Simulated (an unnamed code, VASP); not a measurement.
**One calculation of Re2Sb, two programs**

```
CELL_PARAMETERS angstrom
2.98043 0.00000 0.00000
0.00000 7.67305 0.00000
0.00000 0.00000 4.45486
ATOMIC_POSITIONS crystal
Re 0.30883 0.83839 0.50000
Re 0.80883 0.66161 0.00000
Re 0.69117 0.16161 0.50000
Re 0.19117 0.33839 0.00000
Sb 0.50000 0.50000 0.50000
Sb 0.00000 0.00000 0.00000
```

Alike in both runs: functional PBE; k mesh 4 × 4 × 4; occupations gaussian, width 0.1 eV; no spin polarisation.

The unnamed code relaxed the structure, and its values are those at the end. VASP's run is a single point on that final structure, the one shown.

|  | VASP | unnamed code |
| --- | --- | --- |
| version | VASP 6.6.1 | unnamed code |
| potentials or method | VASP PAW PBE potentials, release 64 (Re, Sb) | scalar-relativistic, plane waves, PAW |
| plane-wave cutoff (eV) | 520 | 420 |
| valence electrons in the cell | 38 | 90 |

The unnamed code gave:

| Property | Result |
| --- | --- |
| gap on the k mesh at the Fermi level (eV) | none |
| pressure (GPa) | -0.2 |
| rms of the force components (eV/Å) | 0.006 |

Q: Which values does VASP return?

A: gap on the k mesh at the Fermi level (eV): none; pressure (GPa): -0.3; rms of the force components (eV/Å): 0.003.

A gap of «none» marks a metal or a gap that the smearing closes. VASP's potentials hold 38 valence electrons a cell and the unnamed code's 90, so a difference there can come from the potentials and not from the codes.

The k mesh is coarse, so the values compare programs but aren't converged. Spin-orbit coupling is off throughout.

Time and hardware:

|  | unnamed code | VASP |
| --- | --- | --- |
| wall time | 10 min | not given |
| run on | 1 thread | 1 core |
| processor | Arm Neoverse N1 | virtual AMD Turin |
| launch command | `dft run input.yaml --threads 1 --pin off --max-ram 2560MiB --backend cpu --events-out ev --progress --plain --runs-dir out` | `mpirun -np 1 vasp_std > vasp.out` |

Each run was timed once on a host shared with other jobs, which can slow it. The unnamed code's time covers its whole relaxation, of 33 steps. The unnamed code was a development build.
